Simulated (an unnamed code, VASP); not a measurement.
# Two plane-wave programs on MoS2

```
Mo S
1.0
     1.58550    0.91539    6.11500
    -1.58550    0.91539    6.11500
     0.00000   -1.83078    6.11500
Mo S
1 2
Direct
  0.00000 0.00000 0.00000
  0.75000 0.75000 0.75000
  0.25000 0.25000 0.25000
```

Alike in both runs: task relaxation of cell and atoms; functional PBE; dispersion D3(BJ); k mesh 6 × 6 × 6; occupations gaussian, width 0.1 eV; no spin polarisation.

|  | VASP | unnamed code |
| --- | --- | --- |
| version | VASP 6.6.1 | unnamed code |
| potentials or method | VASP PAW PBE potentials, release 64 (Mo_sv, S) | scalar-relativistic, plane waves, PAW |
| plane-wave cutoff (eV) | 600 | 420 |
| valence electrons in the cell | 26 | 26 |

VASP gave:

| Item | Value |
| --- | --- |
| gap on the k mesh at the Fermi level, each at its own relaxed structure (eV) | none |
| relaxed volume (Å³/atom) | 16.98 |
| relaxed length of the cell vector where the two differ most in proportion (Å) | 6.244 |

Q: What did the unnamed code give for the same quantities?

A: gap on the k mesh at the Fermi level, each at its own relaxed structure (eV): none; relaxed volume (Å³/atom): 17.01; relaxed length of the cell vector where the two differ most in proportion (Å): 6.238.

A gap of «none» marks a metal or a gap that the smearing closes.

The k mesh is coarse, so the values compare programs but aren't converged.

Cost of the runs:

- unnamed code: 5.3 s of wall time on 2 threads of an Arm Neoverse V1, started by `dft run input.yaml --threads 2 --pin off --max-ram 5120MiB --backend cpu --events-out ev --progress --plain --runs-dir out`.

Each run was timed once on a shared host, so it is rough. The unnamed code's time covers its whole relaxation, of 5 steps. The unnamed code was a development build.
